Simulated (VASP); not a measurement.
Input of a VASP 6.6.1 run:

File INCAR:

```
  PREC = Accurate
  ENCUT = 520
  EDIFF = 1E-6
  ISMEAR = 0
  SIGMA = 0.05
  LREAL = F
  LASPH = T
  NELM = 60
  ALGO = Normal
  ISIF = 2
  LWAVE = F
  LCHARG = F
  LDIPOL = T
  IDIPOL = 3
  DIPOL = 0.5 0.5 0.307
  GGA = PE
  IVDW = 12
  NBANDS = 42
```

File KPOINTS:

```
regular mesh
0
Gamma
  6 8 1
```

Contents of POSCAR:

```
C13O
1.0
    4.9292228556      0.0000000000      0.0000000000
    0.6166369004      3.5586578569      0.0000000000
    0.0000000000      0.0000000000     23.5476436662
C O
13 1
Direct
    0.3564276904      0.1499632950      0.1698683765
    0.8564276904      0.1499632950      0.1698683765
    0.0989390319      0.2099625321      0.1987042506
    0.5989390319      0.2099625321      0.1987042506
    0.0841110515      0.3299262085      0.2563592746
    0.5841110516      0.3299262085      0.2563592746
    0.3266667349      0.3895095996      0.2844286850
    0.8266667349      0.3895095996      0.2844286850
    0.3105178057      0.5194460749      0.3444814082
    0.8105178057      0.5194460749      0.3444814082
    0.0532190510      0.5779316571      0.3693636522
    0.5532190510      0.5779316571      0.3693636522
    0.3032190510      1.3279316571      0.5498488023
    0.3032190510      1.3279316571      0.5010116440
```

Potentials or basis: VASP PAW PBE potentials, release 64 (C, O).

Run with:

```bash
$ cat potpaw_PBE.64/C/POTCAR potpaw_PBE.64/O/POTCAR > POTCAR
$ mpirun -np 1 vasp_std > vasp.out
```

Task: What does it give for the dispersion energy per atom?

Result: -0.105 eV.

Task: Predict the largest force.

Result: 3.328 eV/Å.

Task: Estimate the band gap on the k mesh.

Result: Zero (bands 29 and 30 overlap by 0.07 eV).

Forces in eV/Å, atoms in the order of the input:
```
C    0.013  0.465  1.681
C    0.011  0.462  1.674
C   -0.013 -0.948 -3.190
C   -0.003 -0.946 -3.188
C   -0.017  0.469  1.453
C    0.010  0.470  1.454
C   -0.003  0.006  0.031
C    0.000 -0.004  0.007
C   -0.001  0.026  0.074
C   -0.004 -0.015 -0.056
C   -0.048  0.015  0.036
C    0.052  0.009  0.056
C   -0.001  0.003 -0.729
O    0.004 -0.010  0.697
```

Run time: the PBE+D3(BJ) single point behind this (14 atoms in its input) needed 8 min (wall time) on one MPI rank of Intel Xeon 6975P-C (Granite Rapids). The host was shared with other jobs, which can slow a run.
